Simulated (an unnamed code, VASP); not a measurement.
# Two plane-wave programs on Ir

```xyz
2
Lattice="2.7514 0.0000 0.0000 -1.3757 2.3828 0.0000 0.0000 0.0000 4.4623" Properties=species:S:1:pos:R:3 pbc="T T T"
Ir    0.9257    0.7943    3.3467
Ir    0.0000    1.5885    1.1156
```

Alike in both runs: task single point; functional r2SCAN; k mesh 18 × 18 × 12; occupations gaussian, width 0.15 eV; no spin polarisation.

```csv
,VASP,unnamed code
version,VASP 6.6.1,unnamed code
potentials or method,"VASP PAW PBE potentials, release 64 (Ir)","scalar-relativistic, plane waves, PAW"
plane-wave cutoff (eV),520,500
valence electrons in the cell,18,34
```

The unnamed code gave:

- gap on the k mesh at the Fermi level (eV): none
- pressure (GPa): -1.2
- traceless stress, the component that is largest in VASP (GPa): 12.22
- rms of the force components (eV/Å): 0.882

Task: Which values does VASP return?

Result: gap on the k mesh at the Fermi level (eV): none; pressure (GPa): 1.1; traceless stress, the component that is largest in VASP (GPa): 12.59; rms of the force components (eV/Å): 0.895.

VASP's potentials were made for PBE, not for r2SCAN. Atom by atom the forces differ by 0.020 eV/Å (rms over components). A gap of «none» marks a metal or a gap that the smearing closes. VASP's potentials hold 18 valence electrons a cell and the unnamed code's 34, so a difference there can come from the potentials and not from the codes.

Neither program's run includes spin-orbit coupling.

Run times:

- unnamed code: 54 s of wall time on 1 thread of an AMD EPYC 7R43 (Zen 3), started by `dft run input.yaml --threads 1 --pin off --max-ram 2560MiB --backend cpu --events-out ev --progress --plain --runs-dir out`.

Each run was timed once on a shared host, so it is rough. A run may also have computed things that aren't shown. The unnamed code was a development build. These times show the scale of the cost.
